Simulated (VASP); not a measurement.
**Ge3As2: single point with PBE**

Crystal: Ge3As2.

```
CELL_PARAMETERS angstrom
3.63847 0.00000 0.00000
-1.81923 3.15101 0.00000
-1.81923 1.05034 8.54969
ATOMIC_POSITIONS crystal
As 0.60000 0.40000 0.80000
As 0.40000 0.60000 0.20000
Ge 0.78900 0.21100 0.36700
Ge 0.21100 0.78900 0.63300
Ge 0.00000 0.00000 0.00000
```

- Program: VASP 6.6.1
- Task: single point
- Functional: PBE
- Potentials or basis: VASP PAW PBE potentials, release 64 (As, Ge_d)
- Cutoff: 500 eV
- k mesh: 6 × 6 × 6
- Occupations: gaussian, width 0.0409 eV
- Spin: no spin polarisation

The pressure is 6.1 GPa and the largest force is 0.425 eV/Å. The band gap on the k mesh is zero (bands 26 and 27 overlap by 2.95 eV).

Forces on the atoms (eV/Å):
```
As   0.000  0.000 -0.071
As   0.000  0.000  0.071
Ge   0.000  0.000  0.425
Ge   0.000  0.000 -0.425
Ge   0.000  0.000  0.000
```

Stress tensor (GPa, compression positive):
```
9.09 0.00 0.00
0.00 9.09 0.00
0.00 0.00 0.12
```

Levels at points of the mesh, in eV from the Fermi level:
```tsv
k point	band 22	band 23	band 24	band 25	band 26	band 27	band 28	band 29	band 30	band 31
(0.00, 0.00, 0.00)	-0.55	-0.40	-0.40	0.82	0.87	1.97	1.97	2.71	2.71	3.26
(0.50, 0.00, 0.00)	-3.05	-2.84	-2.29	-2.27	-2.02	-1.27	1.81	2.34	2.76	2.91
(0.50, 0.50, 0.00)	-4.65	-3.75	-3.04	-1.86	0.06	0.08	0.73	1.62	2.29	2.81
(0.00, 0.00, 0.50)	-0.53	-0.53	-0.40	-0.40	1.61	1.61	1.79	2.92	3.82	3.82
```

It took 3.6 min on 1 thread of Intel(R) Xeon(R) Processor (Emerald Rapids) (shared host), peak memory 0.25 GiB.

Caveat: the stress differs along the axes, from 0 to 9 GPa.
